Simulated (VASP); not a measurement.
# Rb (Fm-3m) in VASP: a series of runs

Runs on Rb. Level: PBEsol. Tasks: single point, relaxation of cell and atoms.

Everything below comes from runs of VASP 6.6.1. Logs are shortened: lines on timing, memory, paths and dates and some standing lists are left out, and cuts for length are marked.

## Step 1: The cell of the first run

It takes space group Fm-3m (No. 225, cubic). Conventional cell: a = 6.233 Å, b = 6.233 Å, c = 6.233 Å, α = 90.00°, β = 90.00°, γ = 90.00°. Within 5.8 Å of Rb (site symmetry m-3m) lie 12 Rb at 4.41 Å.

This isn't the form of Rb at room conditions, which is bcc.

## Step 2: Single point, PBEsol

INCAR reads:

```
PREC = Accurate
ENCUT = 520
EDIFF = 1E-7
ISMEAR = -1
SIGMA = 0.05
LREAL = False
LASPH = True
NELM = 60
ALGO = Normal
ISIF = 2
LWAVE = False
LCHARG = False
GGA = PS
NBANDS = 10
```

KPOINTS reads:

```
Automatic mesh
0
Gamma
  11 11 11
```

POSCAR reads:

```
Rb
1.0
    0.0000000000      3.1164797026      3.1164797026
    3.1164797026      0.0000000000      3.1164797026
    3.1164797026      3.1164797026      0.0000000000
Rb
1
Direct
    0.0000000000      0.0000000000      0.0000000000
```

Potentials or basis: VASP PAW PBE potentials, release 64 (Rb_sv).

Command:

```
cat potpaw_PBE.64/Rb_sv/POTCAR > POTCAR
mpirun -np 1 vasp_std > vasp.out
```

OUTCAR:

```text
PREC = Accurate
   ENCUT = 520
   EDIFF = 1E-7
   ISMEAR = -1
   LREAL = False
   LASPH = True
   NELM = 60
   ISIF = 2
   GGA = PS

 ion  position               nearest neighbor table
   1  0.000  0.000  0.000-

  LATTYP: Found a face centered cubic cell.
 ALAT       =     6.2329594052

  Lattice vectors:

 A1 = (   0.0000000000,   3.1164797026,   3.1164797026)
 A2 = (   3.1164797026,   0.0000000000,   3.1164797026)
 A3 = (   3.1164797026,   3.1164797026,   0.0000000000)

Analysis of symmetry for initial positions (statically):
=====================================================================
 Subroutine PRICEL returns:
 Original cell was already a primitive cell.

 Routine SETGRP: Setting up the symmetry group for a
 face centered cubic supercell.

 Subroutine GETGRP returns: Found 48 space group operations
 (whereof 48 operations were pure point group operations)
 out of a pool of 48 trial point group operations.

The static configuration has the point symmetry O_h .

Analysis of symmetry for dynamics (positions and initial velocities):
=====================================================================
 Subroutine PRICEL returns:
 Original cell was already a primitive cell.

 Routine SETGRP: Setting up the symmetry group for a
 face centered cubic supercell.

 Subroutine GETGRP returns: Found 48 space group operations
 (whereof 48 operations were pure point group operations)
 out of a pool of 48 trial point group operations.

The dynamic configuration has the point symmetry O_h .

 Subroutine INISYM returns: Found 48 space group operations
 (whereof 48 operations are pure point group operations),
 and found     1 'primitive' translations

----------------------------------------------------------------------------------------

                                     Primitive cell

  volume of cell :      60.5373

  direct lattice vectors                    reciprocal lattice vectors
     0.000000000  3.116479703  3.116479703    -0.160437432  0.160437432  0.160437432
     3.116479703  0.000000000  3.116479703     0.160437432 -0.160437432  0.160437432
     3.116479703  3.116479703  0.000000000     0.160437432  0.160437432 -0.160437432

  length of vectors
     4.407367862  4.407367862  4.407367862     0.277885783  0.277885783  0.277885783

  position of ions in fractional coordinates (direct lattice)
     0.000000000  0.000000000  0.000000000

  ion indices of the primitive-cell ions
   primitive index   ion index
                 1           1

----------------------------------------------------------------------------------------

 KPOINTS: Automatic mesh

Automatic generation of k-mesh.
 Grid dimensions read from file:
 generate k-points for:   11   11   11

 Generating k-lattice:

  Cartesian coordinates                     Fractional coordinates (reciprocal lattice)
    -0.014585221  0.014585221  0.014585221     0.090909091  0.000000000  0.000000000
     0.014585221 -0.014585221  0.014585221     0.000000000  0.090909091  0.000000000
     0.014585221  0.014585221 -0.014585221     0.000000000  0.000000000  0.090909091

  Length of vectors
     0.025262344  0.025262344  0.025262344

  Shift w.r.t. Gamma in fractional coordinates (k-lattice)
     0.000000000  0.000000000  0.000000000

 Subroutine IBZKPT returns following result:
 ===========================================

 Found     56 irreducible k-points:

 Following reciprocal coordinates:
            Coordinates               Weight
  0.000000  0.000000  0.000000      1.000000
  0.090909  0.000000  0.000000      8.000000
  0.181818  0.000000  0.000000      8.000000
  0.272727  0.000000  0.000000      8.000000
  0.363636  0.000000  0.000000      8.000000
  0.454545  0.000000  0.000000      8.000000
[... 16 lines left out ...]
 -0.272727  0.181818  0.000000     24.000000
 -0.181818  0.181818  0.000000     12.000000
 [... further k-points ...]
   k-points           NKPTS =     56   k-points in BZ     NKDIM =     56   number of bands    NBANDS=     10
   number of dos      NEDOS =    301   number of ions     NIONS =      1
   total plane-waves  NPLWV =  46656
   dimension x,y,z NGX =    36 NGY =   36 NGZ =   36
   dimension x,y,z NGXF=    72 NGYF=   72 NGZF=   72
   ions per type =               1
   NGX,Y,Z   is equivalent  to a cutoff of  13.58, 13.58, 13.58 a.u.
   NGXF,Y,Z  is equivalent  to a cutoff of  27.16, 27.16, 27.16 a.u.
 SYSTEM =  unknown system
   PREC   = accura    normal or accurate (medium, high low for compatibility)
   ISTART =      0    job   : 0-new  1-cont  2-samecut
   ICHARG =      2    charge: 1-file 2-atom 10-const
   ISPIN  =      1    spin polarized calculation?
   LNONCOLLINEAR =      F non collinear calculations
   LSORBIT =      F    spin-orbit coupling
   LASPH  =      T    aspherical Exc in radial PAW
   ENCUT  =  520.0 eV  38.22 Ry    6.18 a.u.   8.19  8.19  8.19*2*pi/ulx,y,z
   NELM   =     60;   NELMIN=  2; NELMDL= -5     # of ELM steps
   EDIFF  = 0.1E-06   stopping-criterion for ELM
   LREAL  =      F    real-space projection
   EDIFFG = 0.1E-05   stopping-criterion for IOM
   NSW    =      0    number of steps for IOM
   IBRION =     -1    ionic relax: 0-MD 1-quasi-New 2-CG
   NFREE  =      0    steps in history (QN), initial steepest desc. (CG)
   ISIF   =      2    stress and relaxation
   ISYM   =      2    0-nonsym 1-usesym 2-fastsym
   POTIM  = 0.5000    time-step for ionic-motion
   TEBEG  =    0.0;   TEEND  =   0.0 temperature during run
   PSTRESS=    0.0 pullay stress
   NELECT =       9.0000    total number of electrons
   NUPDOWN=      -1.0000    fix difference up-down
   EMIN   =  10.00;   EMAX   =-10.00  energy-range for DOS
   EFERMI =   0.00;   METHOD = LEGACY
   ISMEAR =    -1;   SIGMA  =   0.05  broadening in eV -4-tet -1-fermi 0-gaus
   EFERMI_NEDOS =   21; number of points for ismear=-14 and -15
   IALGO  =     38    algorithm
   IMIX   =      4    mixing-type and parameters
     AMIX     =   0.40;   BMIX     =  1.00
     AMIX_MAG =   1.60;   BMIX_MAG =  1.00
  volume/ion in A,a.u.               =      60.54       408.53
  Fermi-wavevector in a.u.,A,eV,Ry     =   0.867257  1.638879 10.233424  0.752135
  Thomas-Fermi vector in A             =   1.985765
   LORBIT       =      0    0 simple, 1 ext, 2 COOP (PROOUT), +10 PAW based schemes
   GGA     = PS    functional components
   LHFCALC =     F    Hartree Fock is set to
   AEXX    =    0.0000 exact exchange contribution
   IVDW    =     0    specifies the selected vdW correction
   LEPSILON=     F    determine dielectric tensor
   LRPA    =     F    only Hartree local field effects (RPA)
 non-spin polarized calculation
  energy-cutoff  :      520.00
  volume of cell :       60.54
 maximum number of plane-waves:      1641
 NGX is ok and might be reduce to    36

 number of electron       9.0000000 magnetization

 Free energy of the ion-electron system (eV)
  ---------------------------------------------------
  ext. energy  EPLUGINS =         0.00000000
  ---------------------------------------------------
  free energy    TOTEN  =        -0.90512452 eV

  energy without entropy =       -0.89770335  energy(sigma->0) =       -0.90141393

 E-fermi :   1.1059     XC(G=0):  -6.6510

 val. band max:        1.0387530610   @ k =   0.4545   0.2727   0.0000
 cond. band min:       1.1380131355   @ k =  -0.2727   0.2727   0.0000
 fundamental gap:      0.0992600745
 Fermi energy:         1.1059052047

 k-point     1 :       0.0000    0.0000    0.0000
  band No.  band energies     occupation
      1     -27.6861      2.00000
      2     -11.6398      2.00000
      3     -11.6398      2.00000
      4     -11.6398      2.00000
      5      -1.5028      2.00000
      6       4.9441      0.00000
      7       4.9441      0.00000
      8       4.9441      0.00000
      9       6.7691      0.00000
     10       6.7691      0.00000

 k-point     2 :       0.0909    0.0000    0.0000
  band No.  band energies     occupation
      1     -27.6841      2.00000
      2     -11.6707      2.00000
      3     -11.6435      2.00000
      4     -11.6435      2.00000
      5      -1.3643      2.00000
      6       4.6388      0.00000
      7       5.0077      0.00000
      8       5.0077      0.00000
      9       6.6161      0.00000
     10       6.6161      0.00000

 k-point     3 :       0.1818    0.0000    0.0000
  band No.  band energies     occupation
      1     -27.6787      2.00000
      2     -11.7518      2.00000
      3     -11.6533      2.00000
      4     -11.6533      2.00000
      5      -0.9694      2.00000
      6       4.0148      0.00000
      7       5.1034      0.00000
      8       5.1034      0.00000
      9       6.4362      0.00000
     10       6.4362      0.00000

 k-point     4 :       0.2727    0.0000    0.0000
  band No.  band energies     occupation
      1     -27.6715      2.00000
      2     -11.8545      2.00000
      3     -11.6661      2.00000
      4     -11.6661      2.00000
      5      -0.3776      2.00000
      6       3.3583      0.00000
      7       5.0145      0.00000
      8       5.0145      0.00000
      9       6.6656      0.00000
     10       6.6656      0.00000
[... 222 lines left out ...]
 k-point    22 :      -0.3636    0.1818    0.0000
  band No.  band energies     occupation
      1     -27.6587      2.00000
      2     -11.9510      2.00000
      3     -11.7653      2.00000
      4     -11.6939      2.00000
      5       1.1746      0.40385
      6       2.4435      0.00000
      7       3.7480      0.00000
      8       5.0719      0.00000
      9       7.1067      0.00000
     10       7.6340      0.00000

 k-point    23 :      -0.2727    0.1818    0.0000
  band No.  band energies     occupation
      1     -27.6630      2.00000
      2     -11.9037      2.00000
      3     -11.7542      2.00000
      4     -11.6776      2.00000
      5       0.4851      1.99999
      6       3.0326      0.00000
      7       3.8276      0.00000
      8       5.2214      0.00000
      9       6.3259      0.00000
     10       8.1397      0.00000

 k-point    24 :      -0.1818    0.1818    0.0000
  band No.  band energies     occupation
      1     -27.6691      2.00000
      2     -11.8448      2.00000
      3     -11.7225      2.00000
      4     -11.6625      2.00000
      5      -0.1701      2.00000
      6       3.4516      0.00000
      7       4.2478      0.00000
      8       5.4891      0.00000
      9       5.7398      0.00000
     10       7.4332      0.00000

 [... further k-points ...]

------------------------ aborting loop because EDIFF is reached ----------------------------------------

  FORCE on cell =-STRESS in cart. coord.  units (eV):
  Direction    XX          YY          ZZ          XY          YZ          ZX
  --------------------------------------------------------------------------------------
  -------------------------------------------------------------------------------------
  Total        0.7498274      0.7498274      0.7498274     -0.0000000     -0.0000000      0.0000000
  in kB       19.8449021     19.8449021     19.8449021     -0.0000000     -0.0000000      0.0000000
  external PRESSURE =      19.8449021 kB  Pullay stress =       0.0000000 kB

 VOLUME and BASIS-vectors are now :
 -----------------------------------------------------------------------------
  energy-cutoff  :      520.00
  volume of cell :       60.54
      direct lattice vectors                 reciprocal lattice vectors
     0.000000000  3.116479703  3.116479703    -0.160437432  0.160437432  0.160437432
     3.116479703  0.000000000  3.116479703     0.160437432 -0.160437432  0.160437432
     3.116479703  3.116479703  0.000000000     0.160437432  0.160437432 -0.160437432

 POSITION                                       TOTAL-FORCE (eV/Angst)
 -----------------------------------------------------------------------------------
      0.00000      0.00000      0.00000        -0.000000      0.000000     -0.000000
 -----------------------------------------------------------------------------------
    total drift:                               -0.000000      0.000000      0.000000

  FREE ENERGIE OF THE ION-ELECTRON SYSTEM (eV)
  ---------------------------------------------------
  free  energy   TOTEN  =        -0.9051245200 eV

  energy  without entropy=       -0.8977033471  energy(sigma->0) =       -0.90141393
```

It took 15 s on 1 thread of Intel Xeon 6975P-C (Granite Rapids), shared host; peak memory 0.2 GiB.

What came out:

```yaml
Free_energy: -0.9051 eV
Pressure: 2.0 GPa
Band_gap_on_the_k_mesh: zero (an odd number of electrons rules out a gap without spin polarisation)
```

Caveat: the PAW data sets were made with another functional, which shifts forces and pressure a little.

## Step 3: Single point, PBEsol

INCAR reads:

```
SYSTEM = Rb
PREC = Accurate
ENCUT = 520
EDIFF = 1E-6
ISMEAR = -1
SIGMA = 0.05
LREAL = .False.
LASPH = .True.
NELM = 80
ALGO = Normal
ISIF = 2
LWAVE = .False.
LCHARG = .False.
GGA = PS
NBANDS = 10
```

KPOINTS reads:

```
Automatic mesh
0
Gamma
  11 11 11
  0 0 0
```

POSCAR is that of step 2.

Potentials or basis: VASP PAW PBE potentials, release 64 (Rb_sv).

Command:

```
cat potpaw_PBE.64/Rb_sv/POTCAR > POTCAR
mpirun -np 1 vasp_std > vasp.out
```

Wall time 12 s (1 thread of Intel Xeon 6975P-C (Granite Rapids), shared host); peak memory 0.2 GiB.

Results (log left out):

```
Free energy            : -0.9051 eV
Pressure               : 2.0 GPa
Band gap on the k mesh : zero (an odd number of electrons rules out a gap without spin polarisation)
```

Levels at points of the mesh, in eV from the Fermi level:
| k point | band 2 | band 3 | band 4 | band 5 | band 6 | band 7 | band 8 | band 9 |
| --- | --- | --- | --- | --- | --- | --- | --- | --- |
| (0.00, 0.00, 0.00) | -12.75 | -12.75 | -12.75 | -2.61 | 3.84 | 3.84 | 3.84 | 5.66 |

Caveat: the PAW data sets were made with another functional, which shifts forces and pressure a little.

## Step 4: Relaxation of cell and atoms, PBEsol, target pressure 2 GPa, at which the enthalpy is minimised

INCAR reads:

```
SYSTEM = Rb
ALGO = Normal
EDIFF = 1E-6
EDIFFG = -0.005
ENCUT = 600
GGA = PS
IBRION = 2
ISIF = 3
ISMEAR = -1
LASPH = .TRUE.
LCHARG = .FALSE.
LREAL = .FALSE.
LWAVE = .FALSE.
NELM = 80
NSW = 60
PREC = Accurate
PSTRESS = 20.0
SIGMA = 0.05
```

KPOINTS reads:

```
k-points
0
G
  11 11 11
  0 0 0
```

POSCAR is that of step 3.

Command:

```
cat potpaw_PBE.64/Rb_sv/POTCAR > POTCAR
mpirun -np 1 vasp_std > vasp.out
```

It took 20 s on 1 thread of Intel Xeon 6975P-C (Granite Rapids), shared host; peak memory 0.21 GiB.

Results (log left out):

```
Free energy                                                : -0.9046 eV
Relaxed volume                                             : 60.49 Å³/atom
Relaxed cell                                               : a = 4.406 Å, b = 4.406 Å, c = 4.406 Å, α = 60.00°, β = 60.00°, γ = 60.00°
Space group after relaxing (to 0.1 Å)                      : Fm-3m (No. 225)
Energy change on relaxing (the run minimises the enthalpy) : +0.6 meV/atom
Ionic steps                                                : 2
Pressure after relaxing                                    : 2.0 GPa
Band gap on the k mesh                                     : zero (an odd number of electrons rules out a gap without spin polarisation)
```

Step by step:
```
step  energy change (eV)  largest force (eV/Å)  pressure (GPa)  volume (Å³)
   1              0.0000                0.0000            1.99        60.54
   2              0.0006                0.0000            2.00        60.49
```

Final structure:
```yaml
crystal:
  lattice:
    - [0.00000, 3.11570, 3.11570]
    - [3.11570, 0.00000, 3.11570]
    - [3.11570, 3.11570, 0.00000]
  atoms:
    - { symbol: Rb, position: [0.00000, 0.00000, 0.00000] }
```

Levels at points of the mesh, in eV from the Fermi level:
```tsv
k point	band 2	band 3	band 4	band 5	band 6	band 7	band 8
(0.00, 0.00, 0.00)	-12.75	-12.75	-12.75	-2.61	3.84	3.84	3.84
```

Caveat: the cell is relaxed towards a set pressure, so the run minimises the enthalpy, not the energy; the PAW data sets were made with another functional, which shifts forces and pressure a little.

## Step 5: Relaxation of cell and atoms, PBEsol, target pressure 2 GPa, at which the enthalpy is minimised

INCAR reads:

```
PREC     = Accurate       # precision mode
ENCUT    = 600            # plane-wave cutoff, eV
EDIFF    = 1E-6           # SCF threshold, eV
ISMEAR   = -1             # smearing method
SIGMA    = 0.05           # smearing width, eV
LREAL    = False          # projectors in reciprocal space
LASPH    = True           # aspherical terms in the spheres
NELM     = 60             # most SCF steps
ALGO     = Normal         # electronic algorithm
ISIF     = 3              # what is computed and relaxed
LWAVE    = False          # write WAVECAR
LCHARG   = False          # write CHGCAR
GGA      = PS             # functional
IBRION   = 2              # ionic algorithm
NSW      = 32             # ionic steps
EDIFFG   = -0.005         # ionic threshold
PSTRESS  = 20.0
```

KPOINTS reads:

```
Automatic mesh
0
Gamma
  11 11 11
```

POSCAR is that of step 4.

Command:

```
cat potpaw_PBE.64/Rb_sv/POTCAR > POTCAR
mpirun -np 1 vasp_std > vasp.out
```

It took 19 s on 1 thread of Intel Xeon 6975P-C (Granite Rapids), shared host; peak memory 0.21 GiB.

Results (log left out):

```
Free energy                                                : -0.9046 eV
Relaxed volume                                             : 60.49 Å³/atom
Relaxed cell                                               : a = 4.406 Å, b = 4.406 Å, c = 4.406 Å, α = 60.00°, β = 60.00°, γ = 60.00°
Space group after relaxing (to 0.1 Å)                      : Fm-3m (No. 225)
Energy change on relaxing (the run minimises the enthalpy) : +0.6 meV/atom
Ionic steps                                                : 2
Pressure after relaxing                                    : 2.0 GPa
Band gap on the k mesh                                     : zero (an odd number of electrons rules out a gap without spin polarisation)
```

The path:
```csv
step,energy change (eV),largest force (eV/Å),pressure (GPa),volume (Å³)
1,0.0000,0.0000,1.99,60.54
2,0.0006,0.0000,2.00,60.49
```

Final structure:
```
CELL_PARAMETERS angstrom
0.00000 3.11570 3.11570
3.11570 0.00000 3.11570
3.11570 3.11570 0.00000
ATOMIC_POSITIONS crystal
Rb 0.00000 0.00000 0.00000
```

Levels at points of the mesh, in eV from the Fermi level:
```
           k point  band 3  band 4  band 5  band 6  band 7  band 8
(0.00, 0.00, 0.00)  -12.75  -12.75   -2.61    3.84    3.84    3.84
```

Caveat: the cell is relaxed towards a set pressure, so the run minimises the enthalpy, not the energy; the PAW data sets were made with another functional, which shifts forces and pressure a little.

The gap in the log of VASP goes by the Fermi energy; the results here count the filled bands.